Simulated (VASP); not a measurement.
The system is YIn.

```
Y In
1.0
     3.75942    0.00000    0.00000
     0.00000    3.75942    0.00000
     0.00000    0.00000    3.75942
Y In
1 1
Direct
  0.53748 0.52846 0.52066
  0.97075 0.00222 0.02229
```

- Program: VASP 6.6.1
- Task: relaxation of the atoms
- Functional: LDA
- Potentials or basis: VASP PAW LDA potentials, release 64 (Y_sv, In_d)
- Cutoff: 450 eV
- k mesh: 6 × 6 × 6
- Occupations: fermi-dirac, width 0.05 eV
- Spin: no spin polarisation

At the start: pressure -3.6 GPa; volume 26.57 Å³/atom.

Q: Where does the relaxation end?

A: Over 6 steps the energy falls by 45.9 meV/atom at a fixed cell; space group Pm (No. 6, to 0.1 Å) before, Pm-3m (No. 221, to 0.1 Å).

Step by step:
```
step  energy change (eV)  largest force (eV/Å)  pressure (GPa)
   1              0.0000                0.7107           -3.60
   2             -0.0417                0.5099           -4.08
   3             -0.0916                0.0230           -4.67
   4             -0.0916                0.0202           -4.68
   5             -0.0917                0.0126           -4.67
   6             -0.0917                0.0012           -4.68
```

Final structure:
```yaml
crystal:
  lattice:
    - [3.75942, 0.00000, 0.00000]
    - [0.00000, 3.75942, 0.00000]
    - [0.00000, 0.00000, 3.75942]
  atoms:
    - { symbol: Y, position: [0.50418, 0.51535, 0.52146] }
    - { symbol: In, position: [0.00405, 0.01533, 0.02148] }
```

Run time: a run of the LDA relaxation behind this (2 atoms in its input) took 3.3 min of wall time on one MPI rank of AMD EPYC 7R13 (Zen 3). Command: `mpirun -np 1 vasp_std > vasp.out`. The host was shared with other jobs.
